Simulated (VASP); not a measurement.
# K3TbTe2 (P6/mmm) in VASP: further runs

The runs below take K3TbTe2 through single point, relaxation of cell and atoms, with PBE.

All numbers are computed with VASP 6.6.1; they aren't measurements. Logs are shortened: lines on timing, memory, paths and dates and some standing lists are left out, and cuts for length are marked.

## (1) The cell of the first run

It takes space group P6/mmm (No. 191, hexagonal). Conventional cell: a = 6.514 Å, b = 6.514 Å, c = 5.135 Å, α = 90.00°, β = 90.00°, γ = 120.00°. K (site symmetry mmm) has 4 Te at 3.18 Å and 4 K at 3.26 Å and 4 Tb at 4.15 Å within 4.2 Å. Within 4.9 Å of Tb (site symmetry 6/mmm) lie 6 Te at 3.76 Å and 12 K at 4.15 Å. Within 4.2 Å of Te (site symmetry -6m2) lie 6 K at 3.18 Å and 3 Te at 3.76 Å and 3 Tb at 3.76 Å.

The cell was generated, and may not be a known phase.

## (2) Single point, PBE

Contents of INCAR:

```
ALGO = Normal
EDIFF = 1E-6
ENCUT = 500
GGA = PE
GGA_COMPAT = False
ISIF = 2
ISMEAR = 0
LASPH = True
LCHARG = True
LELF = True
LMAXMIX = 6
LREAL = False
LVHAR = True
LWAVE = False
NBANDS = 33
NELM = 200
PREC = Accurate
SIGMA = 0.1
```

Contents of KPOINTS:

```
k-points
0
Gamma
  3 3 4
```

Contents of POSCAR:

```
K3TbTe2
1.0
    6.5141674200      0.0000000000      0.0000000000
   -3.2570837100      5.6414344700      0.0000000000
    0.0000000000      0.0000000000      5.1348029400
K Tb Te
3 1 2
Direct
    0.5000000000      0.0000000000      0.5000000000
    0.5000000000      0.5000000000      0.5000000000
    0.0000000000      0.5000000000      0.5000000000
    0.0000000000      0.0000000000      0.0000000000
    0.3333333300      0.6666666700      0.0000000000
    0.6666666700      0.3333333300      0.0000000000
```

Potentials or basis: VASP PAW PBE potentials, release 64 (K_sv, Tb_3, Te), 4f in core.

Command:

```sh
> cat potpaw_PBE.64/K_sv/POTCAR potpaw_PBE.64/Tb_3/POTCAR potpaw_PBE.64/Te/POTCAR > POTCAR
> mpirun -np 1 vasp_std > vasp.out
```

OUTCAR:

```text
EDIFF = 1E-6
   ENCUT = 500
   GGA = PE
   ISIF = 2
   ISMEAR = 0
   LASPH = True
   LREAL = False
   NELM = 200
   PREC = Accurate

 ion  position               nearest neighbor table
   1  0.500  0.000  0.500-   5 3.18   6 3.18   5 3.18   6 3.18   2 3.26   3 3.26   2 3.26   3 3.26

   2  0.500  0.500  0.500-   5 3.18   6 3.18   5 3.18   6 3.18   1 3.26   1 3.26   3 3.26   3 3.26

   3  0.000  0.500  0.500-   5 3.18   6 3.18   5 3.18   6 3.18   1 3.26   1 3.26   2 3.26   2 3.26

   4  0.000  0.000  0.000-
   5  0.333  0.667  0.000-   1 3.18   1 3.18   3 3.18   3 3.18   2 3.18   2 3.18
   6  0.667  0.333  0.000-   1 3.18   1 3.18   3 3.18   3 3.18   2 3.18   2 3.18

  LATTYP: Found a hexagonal cell.
 ALAT       =     6.5141674200
 C/A-ratio  =     0.7882516074

  Lattice vectors:

 A1 = (   6.5141674200,   0.0000000000,   0.0000000000)
 A2 = (  -3.2570837100,   5.6414344700,   0.0000000000)
 A3 = (   0.0000000000,   0.0000000000,   5.1348029400)

Analysis of symmetry for initial positions (statically):
=====================================================================
 Subroutine PRICEL returns:
 Original cell was already a primitive cell.

 Routine SETGRP: Setting up the symmetry group for a
 hexagonal supercell.

 Subroutine GETGRP returns: Found 24 space group operations
 (whereof 24 operations were pure point group operations)
 out of a pool of 24 trial point group operations.

The static configuration has the point symmetry D_6h.

Analysis of symmetry for dynamics (positions and initial velocities):
=====================================================================
 Subroutine PRICEL returns:
 Original cell was already a primitive cell.

 Routine SETGRP: Setting up the symmetry group for a
 hexagonal supercell.

 Subroutine GETGRP returns: Found 24 space group operations
 (whereof 24 operations were pure point group operations)
 out of a pool of 24 trial point group operations.

The dynamic configuration has the point symmetry D_6h.

 Subroutine INISYM returns: Found 24 space group operations
 (whereof 24 operations are pure point group operations),
 and found     1 'primitive' translations

----------------------------------------------------------------------------------------

                                     Primitive cell

  volume of cell :     188.7001
[... 81 lines left out ...]
   EDIFF  = 0.1E-05   stopping-criterion for ELM
   LREAL  =      F    real-space projection
   EDIFFG = 0.1E-04   stopping-criterion for IOM
   NSW    =      0    number of steps for IOM
   IBRION =     -1    ionic relax: 0-MD 1-quasi-New 2-CG
   NFREE  =      0    steps in history (QN), initial steepest desc. (CG)
   ISIF   =      2    stress and relaxation
   ISYM   =      2    0-nonsym 1-usesym 2-fastsym
   POTIM  = 0.5000    time-step for ionic-motion
   TEBEG  =    0.0;   TEEND  =   0.0 temperature during run
   PSTRESS=    0.0 pullay stress
   NELECT =      48.0000    total number of electrons
   NUPDOWN=      -1.0000    fix difference up-down
   EMIN   =  10.00;   EMAX   =-10.00  energy-range for DOS
   EFERMI =   0.00;   METHOD = LEGACY
   ISMEAR =     0;   SIGMA  =   0.10  broadening in eV -4-tet -1-fermi 0-gaus
   EFERMI_NEDOS =   21; number of points for ismear=-14 and -15
   IALGO  =     38    algorithm
   IMIX   =      4    mixing-type and parameters
     AMIX     =   0.40;   BMIX     =  1.00
     AMIX_MAG =   1.60;   BMIX_MAG =  1.00
  volume/ion in A,a.u.               =      31.45       212.24
  Fermi-wavevector in a.u.,A,eV,Ry     =   1.037284  1.960183 14.639309  1.075959
  Thomas-Fermi vector in A             =   2.171715
   LORBIT       =      0    0 simple, 1 ext, 2 COOP (PROOUT), +10 PAW based schemes
   GGA     = PE    functional components
   LHFCALC =     F    Hartree Fock is set to
   AEXX    =    0.0000 exact exchange contribution
   IVDW    =     0    specifies the selected vdW correction
   LEPSILON=     F    determine dielectric tensor
   LRPA    =     F    only Hartree local field effects (RPA)
 non-spin polarized calculation
 Gauss-broadening in eV      SIGMA  =   0.10
  energy-cutoff  :      500.00
  volume of cell :      188.70
 maximum number of plane-waves:      4830
 NGX is ok and might be reduce to    48

 number of electron      47.9999999 magnetization

 Free energy of the ion-electron system (eV)
  ---------------------------------------------------
  ext. energy  EPLUGINS =         0.00000000
  ---------------------------------------------------
  free energy    TOTEN  =       -15.50074751 eV

  energy without entropy =      -15.47744438  energy(sigma->0) =      -15.48909594

 E-fermi :   4.1604     XC(G=0):  -8.8536

 val. band max:        4.1328006617   @ k =   0.0000   0.0000   0.5000
 cond. band min:       4.1632364162   @ k =   0.3333   0.3333   0.5000
 fundamental gap:      0.0304357545
 Fermi energy:         4.1603842842

 k-point     1 :       0.0000    0.0000    0.0000
  band No.  band energies     occupation
      1     -27.3492      2.00000
      2     -27.1796      2.00000
      3     -27.1796      2.00000
      4     -20.6292      2.00000
      5     -20.6292      2.00000
      6     -20.5197      2.00000
[... 313 lines left out ...]
     32       8.4042      0.00000
     33       8.4701      0.00000

------------------------ aborting loop because EDIFF is reached ----------------------------------------

  FORCE on cell =-STRESS in cart. coord.  units (eV):
  Direction    XX          YY          ZZ          XY          YZ          ZX
  --------------------------------------------------------------------------------------
  -------------------------------------------------------------------------------------
  Total        4.5622581      4.5622581     10.7988966      0.0000000     -0.0000000      0.0000000
  in kB       38.7363049     38.7363049     91.6891021      0.0000000     -0.0000000      0.0000000
  external PRESSURE =      56.3872373 kB  Pullay stress =       0.0000000 kB

 VOLUME and BASIS-vectors are now :
 -----------------------------------------------------------------------------
  energy-cutoff  :      500.00
  volume of cell :      188.70
      direct lattice vectors                 reciprocal lattice vectors
     6.514167420  0.000000000  0.000000000     0.153511560  0.088629940  0.000000000
    -3.257083710  5.641434470  0.000000000     0.000000000  0.177259880  0.000000000
     0.000000000  0.000000000  5.134802940     0.000000000  0.000000000  0.194749441

 POSITION                                       TOTAL-FORCE (eV/Angst)
 -----------------------------------------------------------------------------------
      3.25708      0.00000      2.56740         0.000000      0.000000      0.000000
      1.62854      2.82072      2.56740         0.000000      0.000000      0.000000
     -1.62854      2.82072      2.56740         0.000000      0.000000      0.000000
      0.00000      0.00000      0.00000         0.000000      0.000000      0.000000
     -0.00000      3.76096      0.00000        -0.000000      0.000000      0.000000
      3.25708      1.88048      0.00000         0.000000      0.000000     -0.000000
 -----------------------------------------------------------------------------------
    total drift:                                0.000000     -0.000000     -0.000000

  FREE ENERGIE OF THE ION-ELECTRON SYSTEM (eV)
  ---------------------------------------------------
  free  energy   TOTEN  =       -15.5007475078 eV

  energy  without entropy=      -15.4774443784  energy(sigma->0) =      -15.48909594
```

OSZICAR:

```text
N       E                     dE             d eps       ncg     rms          rms(c)
DAV:   1     0.317664013423E+03    0.31766E+03   -0.20520E+04   594   0.124E+03
DAV:   2     0.114780036699E+02   -0.30619E+03   -0.29104E+03   683   0.348E+02
DAV:   3    -0.153249843827E+02   -0.26803E+02   -0.26458E+02   916   0.796E+01
DAV:   4    -0.166128112093E+02   -0.12878E+01   -0.12816E+01   868   0.155E+01
DAV:   5    -0.166607318294E+02   -0.47921E-01   -0.47914E-01   899   0.240E+00    0.163E+01
DAV:   6    -0.155393552388E+02    0.11214E+01   -0.11817E+00   704   0.425E+00    0.104E+01
DAV:   7    -0.155234117165E+02    0.15944E-01   -0.70468E-01   745   0.288E+00    0.419E+00
DAV:   8    -0.155688650068E+02   -0.45453E-01   -0.41645E-01   661   0.251E+00    0.227E+00
DAV:   9    -0.154998908279E+02    0.68974E-01   -0.10504E-01   654   0.133E+00    0.555E-01
DAV:  10    -0.155006812800E+02   -0.79045E-03   -0.10878E-02   793   0.383E-01    0.287E-01
DAV:  11    -0.155007590250E+02   -0.77745E-04   -0.58945E-04   746   0.112E-01    0.128E-01
DAV:  12    -0.155007438652E+02    0.15160E-04   -0.11351E-04   833   0.479E-02    0.550E-02
DAV:  13    -0.155007472034E+02   -0.33382E-05   -0.39434E-05   721   0.254E-02    0.107E-02
DAV:  14    -0.155007475078E+02   -0.30439E-06   -0.23814E-06   674   0.652E-03
   1 F= -.15500748E+02 E0= -.15489096E+02  d E =-.233031E-01
```

stdout:

```text
POSCAR found type information on POSCAR K TbTe
 POSCAR found :  3 types and       6 ions
 scaLAPACK will be used
 LDA part: xc-table for (Slater+PW92), standard interpolation
 POSCAR, INCAR and KPOINTS ok, starting setup
 FFT: planning ... GRIDC
 FFT: planning ... GRID_SOFT
 FFT: planning ... GRID
 WAVECAR not read
 entering main loop
```

It took 2 min on 1 thread of AMD EPYC, shared host; peak memory 0.27 GiB.

Results:

```
Free energy            : -15.5007 eV
Pressure               : 5.6 GPa
Band gap on the k mesh : zero (bands 24 and 25 overlap by 0.03 eV)
```

Caveat: the k points lie up to 0.37 Å⁻¹ apart; spin-orbit coupling is left out, which moves the levels of the heavy elements; the 4f electrons are frozen in the core, so they carry no moment and show no levels.

## (3) Single point, PBE

This run uses another cell than the first one, of 36.70 Å³/atom.

Contents of INCAR:

```
PREC = Accurate
ENCUT = 500
EDIFF = 1E-6
ISMEAR = 0
SIGMA = 0.1
LREAL = False
LASPH = True
NELM = 200
ALGO = Normal
ISIF = 2
LWAVE = False
LCHARG = True
GGA = PE
LELF = True
LVHAR = True
NBANDS = 33
GGA_COMPAT = False
LMAXMIX = 6
```

Contents of KPOINTS:

```
regular mesh
0
Gamma
  3 3 4
```

Contents of POSCAR:

```
K3TbTe2
1.0
    6.7393282678      0.0000000000      0.0000000000
   -3.3696641339      5.8364294844      0.0000000000
    0.0000000000      0.0000000000      5.5988961957
K Tb Te
3 1 2
Direct
    0.5000000000      0.0000000000      0.5000000000
    0.5000000000      0.5000000000      0.5000000000
    0.0000000000      0.5000000000      0.5000000000
    0.0000000000      0.0000000000      0.0000000000
    0.3333333333      0.6666666667      0.0000000000
    0.6666666667      0.3333333333      0.0000000000
```

Potentials or basis: VASP PAW PBE potentials, release 64 (K_sv, Tb_3, Te), 4f in core.

Command:

```sh
> cat potpaw_PBE.64/K_sv/POTCAR potpaw_PBE.64/Tb_3/POTCAR potpaw_PBE.64/Te/POTCAR > POTCAR
> mpirun -np 1 vasp_std > vasp.out
```

OUTCAR:

```text
PREC = Accurate
   ENCUT = 500
   EDIFF = 1E-6
   ISMEAR = 0
   LREAL = False
   LASPH = True
   NELM = 200
   ISIF = 2
   GGA = PE

 ion  position               nearest neighbor table
   1  0.500  0.000  0.500-   2 3.37   3 3.37   2 3.37   3 3.37   5 3.41   6 3.41   5 3.41   6 3.41

   2  0.500  0.500  0.500-   3 3.37   3 3.37   1 3.37   1 3.37   5 3.41   6 3.41   5 3.41   6 3.41

   3  0.000  0.500  0.500-   2 3.37   2 3.37   1 3.37   1 3.37   5 3.41   6 3.41   5 3.41   6 3.41

   4  0.000  0.000  0.000-
   5  0.333  0.667  0.000-   3 3.41   3 3.41   1 3.41   1 3.41   2 3.41   2 3.41
   6  0.667  0.333  0.000-   3 3.41   3 3.41   1 3.41   1 3.41   2 3.41   2 3.41

  LATTYP: Found a hexagonal cell.
 ALAT       =     6.7393282678
 C/A-ratio  =     0.8307795634

  Lattice vectors:

 A1 = (   6.7393282678,   0.0000000000,   0.0000000000)
 A2 = (  -3.3696641339,   5.8364294844,   0.0000000000)
 A3 = (   0.0000000000,   0.0000000000,   5.5988961957)

Analysis of symmetry for initial positions (statically):
=====================================================================
 Subroutine PRICEL returns:
 Original cell was already a primitive cell.

 Routine SETGRP: Setting up the symmetry group for a
 hexagonal supercell.

 Subroutine GETGRP returns: Found 24 space group operations
 (whereof 24 operations were pure point group operations)
 out of a pool of 24 trial point group operations.

The static configuration has the point symmetry D_6h.

Analysis of symmetry for dynamics (positions and initial velocities):
=====================================================================
 Subroutine PRICEL returns:
 Original cell was already a primitive cell.

 Routine SETGRP: Setting up the symmetry group for a
 hexagonal supercell.

[... 114 lines left out ...]
   IMIX   =      4    mixing-type and parameters
     AMIX     =   0.40;   BMIX     =  1.00
     AMIX_MAG =   1.60;   BMIX_MAG =  1.00
  volume/ion in A,a.u.               =      36.70       247.69
  Fermi-wavevector in a.u.,A,eV,Ry     =   0.985220  1.861796 13.206606  0.970658
  Thomas-Fermi vector in A             =   2.116511
   LORBIT       =      0    0 simple, 1 ext, 2 COOP (PROOUT), +10 PAW based schemes
   GGA     = PE    functional components
   LHFCALC =     F    Hartree Fock is set to
   AEXX    =    0.0000 exact exchange contribution
   IVDW    =     0    specifies the selected vdW correction
   LEPSILON=     F    determine dielectric tensor
   LRPA    =     F    only Hartree local field effects (RPA)
 non-spin polarized calculation
 Gauss-broadening in eV      SIGMA  =   0.10
  energy-cutoff  :      500.00
  volume of cell :      220.22
 maximum number of plane-waves:      5636
 NGX is ok and might be reduce to    50

 number of electron      48.0000001 magnetization

 Free energy of the ion-electron system (eV)
  ---------------------------------------------------
  ext. energy  EPLUGINS =         0.00000000
  ---------------------------------------------------
  free energy    TOTEN  =       -16.10429513 eV

  energy without entropy =      -16.08181343  energy(sigma->0) =      -16.09305428

 E-fermi :   3.1915     XC(G=0):  -8.2504

 val. band max:        3.1719256114   @ k =   0.0000   0.0000   0.5000
 cond. band min:       3.1943772502   @ k =   0.3333  -0.0000   0.5000
 fundamental gap:      0.0224516388
 Fermi energy:         3.1915337345

 k-point     1 :       0.0000    0.0000    0.0000
  band No.  band energies     occupation
      1     -28.5340      2.00000
      2     -28.4180      2.00000
      3     -28.4180      2.00000
      4     -21.8362      2.00000
      5     -21.8362      2.00000
      6     -21.7552      2.00000
[... 313 lines left out ...]
     32       6.8283      0.00000
     33       7.1306      0.00000

------------------------ aborting loop because EDIFF is reached ----------------------------------------

  FORCE on cell =-STRESS in cart. coord.  units (eV):
  Direction    XX          YY          ZZ          XY          YZ          ZX
  --------------------------------------------------------------------------------------
  -------------------------------------------------------------------------------------
  Total        0.1430631      0.1430631      0.2682954      0.0000000      0.0000000      0.0000000
  in kB        1.0408113      1.0408113      1.9518999      0.0000000      0.0000000      0.0000000
  external PRESSURE =       1.3445075 kB  Pullay stress =       0.0000000 kB

 VOLUME and BASIS-vectors are now :
 -----------------------------------------------------------------------------
  energy-cutoff  :      500.00
  volume of cell :      220.22
      direct lattice vectors                 reciprocal lattice vectors
     6.739328268  0.000000000  0.000000000     0.148382741  0.085668815  0.000000000
    -3.369664134  5.836429484  0.000000000     0.000000000  0.171337631  0.000000000
     0.000000000  0.000000000  5.598896196     0.000000000  0.000000000  0.178606633

 POSITION                                       TOTAL-FORCE (eV/Angst)
 -----------------------------------------------------------------------------------
      3.36966      0.00000      2.79945        -0.000000      0.000000      0.000000
      1.68483      2.91821      2.79945         0.000000      0.000000      0.000000
     -1.68483      2.91821      2.79945         0.000000      0.000000      0.000000
      0.00000      0.00000      0.00000         0.000000      0.000000      0.000000
     -0.00000      3.89095      0.00000         0.000000     -0.000000      0.000000
      3.36966      1.94548      0.00000        -0.000000      0.000000      0.000000
 -----------------------------------------------------------------------------------
    total drift:                                0.000000     -0.000000      0.000000

  FREE ENERGIE OF THE ION-ELECTRON SYSTEM (eV)
  ---------------------------------------------------
  free  energy   TOTEN  =       -16.1042951328 eV

  energy  without entropy=      -16.0818134289  energy(sigma->0) =      -16.09305428
```

OSZICAR:

```text
N       E                     dE             d eps       ncg     rms          rms(c)
DAV:   1     0.305291409795E+03    0.30529E+03   -0.20360E+04   594   0.122E+03
DAV:   2     0.960622406903E+01   -0.29569E+03   -0.28344E+03   681   0.332E+02
DAV:   3    -0.161308656627E+02   -0.25737E+02   -0.25390E+02   900   0.769E+01
DAV:   4    -0.173655721542E+02   -0.12347E+01   -0.12288E+01   908   0.154E+01
DAV:   5    -0.174168366871E+02   -0.51265E-01   -0.51255E-01   907   0.231E+00    0.120E+01
DAV:   6    -0.161438261299E+02    0.12730E+01   -0.13189E+00   694   0.406E+00    0.824E+00
DAV:   7    -0.161244805088E+02    0.19346E-01   -0.65936E-01   739   0.255E+00    0.404E+00
DAV:   8    -0.162190438529E+02   -0.94563E-01   -0.49770E-01   708   0.245E+00    0.215E+00
DAV:   9    -0.161095225195E+02    0.10952E+00   -0.10122E-01   695   0.123E+00    0.856E-01
DAV:  10    -0.161046462332E+02    0.48763E-02   -0.21511E-02   729   0.413E-01    0.371E-01
DAV:  11    -0.161042438671E+02    0.40237E-03   -0.29217E-03   819   0.184E-01    0.131E-01
DAV:  12    -0.161045951372E+02   -0.35127E-03   -0.64044E-04   793   0.813E-02    0.155E-01
DAV:  13    -0.161042905933E+02    0.30454E-03   -0.55050E-04   703   0.781E-02    0.546E-02
DAV:  14    -0.161042969736E+02   -0.63803E-05   -0.63703E-05   712   0.233E-02    0.186E-02
DAV:  15    -0.161042952562E+02    0.17175E-05   -0.28821E-06   576   0.589E-03    0.574E-03
DAV:  16    -0.161042951328E+02    0.12341E-06   -0.61105E-07   490   0.318E-03
   1 F= -.16104295E+02 E0= -.16093054E+02  d E =-.224817E-01
```

stdout:

```text
POSCAR found type information on POSCAR K TbTe
 POSCAR found :  3 types and       6 ions
 scaLAPACK will be used
 LDA part: xc-table for (Slater+PW92), standard interpolation
 POSCAR, INCAR and KPOINTS ok, starting setup
 FFT: planning ... GRIDC
 FFT: planning ... GRID_SOFT
 FFT: planning ... GRID
 WAVECAR not read
 entering main loop
```

Run time: 3 min. Hardware: 1 thread of AMD EPYC, shared host; peak memory 0.31 GiB.

Results:

- Free energy: -16.1043 eV
- Pressure: 0.1 GPa
- Band gap on the k mesh: zero (bands 24 and 25 overlap by 0.02 eV)

Stress tensor (GPa, compression positive):
```
0.10 0.00 0.00
0.00 0.10 0.00
0.00 0.00 0.20
```

Caveat: spin-orbit coupling is left out, which moves the levels of the heavy elements; the 4f electrons are frozen in the core, so they carry no moment and show no levels.

(Part 1 of 2 ends here.)

The gap in the log of VASP goes by the Fermi energy; the results here count the filled bands.